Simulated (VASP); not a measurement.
Yb2Ti, 3 atoms in the cell. It takes space group I4/mmm (No. 139, tetragonal). Conventional cell: a = 4.712 Å, b = 4.712 Å, c = 5.283 Å, α = 90.00°, β = 90.00°, γ = 90.00°. Yb (site symmetry mmm) has 2 Ti at 2.36 Å and 2 Yb at 2.64 Å within 3.1 Å. Ti (site symmetry 4/mmm) has 4 Yb at 2.36 Å within 3.1 Å. The cell was generated, and may not be a known phase.

- Program: VASP 6.6.1
- Task: single point
- Functional: PBE
- Potentials or basis: VASP PAW PBE potentials, release 64 (Yb, Ti_sv)
- Cutoff: 520 eV
- k mesh: 6 × 6 × 6
- Occupations: gaussian, width 0.1 eV
- Spin: no spin polarisation
- Dipole correction: no
- Further INCAR settings: ALGO = Normal; EDIFF = 1e-07; NBANDS = 37

Potentials or basis: VASP PAW PBE potentials, release 64 (Yb, Ti_sv).

The run is started by

```sh
$ cat potpaw_PBE.64/Yb/POTCAR potpaw_PBE.64/Ti_sv/POTCAR > POTCAR
$ mpirun -np 1 vasp_std > vasp.out
```

Hardware: 1 thread of Intel(R) Xeon(R) Platinum 8375C CPU @ 2.90GHz (Ice Lake), with other jobs on the host.

Question: How long does it take, and how much memory?

Answer: Run time: 4.6 min on 1 thread of Intel(R) Xeon(R) Platinum 8375C CPU @ 2.90GHz (Ice Lake), with other jobs on the host, peak memory 0.22 GiB. Counts: scf iterations 43, k points 30.
